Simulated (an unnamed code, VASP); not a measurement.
# BaTiO3: VASP beside the unnamed code

```
CELL_PARAMETERS angstrom
-2.82767 -1.63255 -2.31773
2.82767 -4.89766 0.00000
-2.82767 -1.63255 4.63546
ATOMIC_POSITIONS crystal
Ba 0.01575 0.99511 0.97326
Ba 0.98425 0.50489 0.52674
Ti 0.50386 0.98954 0.50362
Ti 0.46814 0.51046 0.02438
O 0.53055 0.23162 0.73316
O 0.48625 0.75828 0.23994
O 0.47922 0.75734 0.73348
O 0.53758 0.25276 0.23962
O 0.99089 0.02893 0.47950
O 0.04611 0.47107 0.00370
```

Alike in both runs: functional r2SCAN; k mesh 7 × 5 × 5; occupations fermi-dirac, width 0.05 eV; no spin polarisation; Hubbard terms Ti d U = 5.0 eV.

```csv
,VASP,unnamed code
version,VASP 6.6.1,unnamed code
potentials or method,"VASP PAW PBE potentials, release 64 (Ba_sv, Ti_sv, O)",unnamed-code PAW
plane-wave cutoff (eV),660,500
valence electrons in the cell,80,80
task,single point,band structure
```

The unnamed code gave:

- gap on the k mesh at the Fermi level (eV): 3.22
- least direct gap on the mesh (eV): 3.27
- pressure (GPa): 7.5
- traceless stress, the component that is largest in VASP (GPa): 2.08
- rms of the force components (eV/Å): 1.262

**Question.** What did VASP give for the same quantities?

**Answer.** gap on the k mesh at the Fermi level (eV): 3.24; least direct gap on the mesh (eV): 3.29; pressure (GPa): 12.2; traceless stress, the component that is largest in VASP (GPa): 2.38; rms of the force components (eV/Å): 1.560.

VASP's potentials were made for PBE, not for r2SCAN. The programs project onto different local orbitals, so the same U acts differently, and such runs can settle in different states. Atom by atom the forces differ by 0.422 eV/Å (rms over components).

Spin-orbit coupling is off throughout.

Cost of the runs:

|  | VASP | unnamed code |
| --- | --- | --- |
| wall time | not given | 204 s |
| run on | 4 cores (one MPI rank each) | 4 threads |
| processor | Intel Xeon 6975P-C (Granite Rapids) | AMD EPYC 7571 |
| launch command | `mpirun -np 4 vasp_std > vasp.out` | `dft run input.yaml --threads 4 --pin off --max-ram 11264MiB --backend cpu --events-out ev --progress --plain --runs-dir out` |

Each run was timed once on a host shared with other jobs, which can slow it. A time includes anything else that the run computed. The unnamed code was a development build. These times show the scale of the cost.
